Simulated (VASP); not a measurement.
Crystal: CuO.

```xyz
4
Lattice="2.0877 2.0877 0.0000 -2.0877 2.0877 0.0000 0.0000 0.0000 4.1753" Properties=species:S:1:pos:R:3 pbc="T T T"
Cu    0.0000    0.0000    0.0000
Cu    0.0000    2.0877    2.0877
O     0.0000    0.0000    2.0877
O     0.0000    2.0877    0.0000
```

Base run:

- Program: VASP 6.6.1
- Functional: PBE
- Potentials or basis: VASP PAW PBE potentials, release 64 (Cu, O)
- Cutoff: 600 eV
- k mesh: 7 × 7 × 5
- Occupations: gaussian, width 0.0317 eV
- Spin: collinear spin
- Starting moments: [1.0, 1.0, 0.0, 0.0] μB
- Hubbard terms: Cu d U = 2.65 eV

Its results: pressure 7.5 GPa; net moment 0.82 μB per cell; site moments Cu +0.26; O +0.14 μB.

Question: The run is repeated on the same cell with these changes: moments at the start from [1.0, 1.0, 0.0, 0.0] to [1.0, -1.0, 0.0, 0.0]. What comes out?

Answer: Pressure 7.5 GPa; net moment 0.00 μB per cell; site moments Cu +0.27, -0.27; O -0.09, +0.09 μB.

Caveats: the cell stands under pressure; a moment this small can come from the mesh or the smearing (at least some runs).

Cost: of two timed runs behind this (PBE+U single point; inputs of 4 atoms), the shorter took 54 s of wall time and the longer 59 s, on one MPI rank of Intel Xeon Platinum 8259CL (Skylake/Cascade Lake). Launch command: `mpirun -np 1 vasp_std > vasp.out`. The hosts were shared with other jobs.
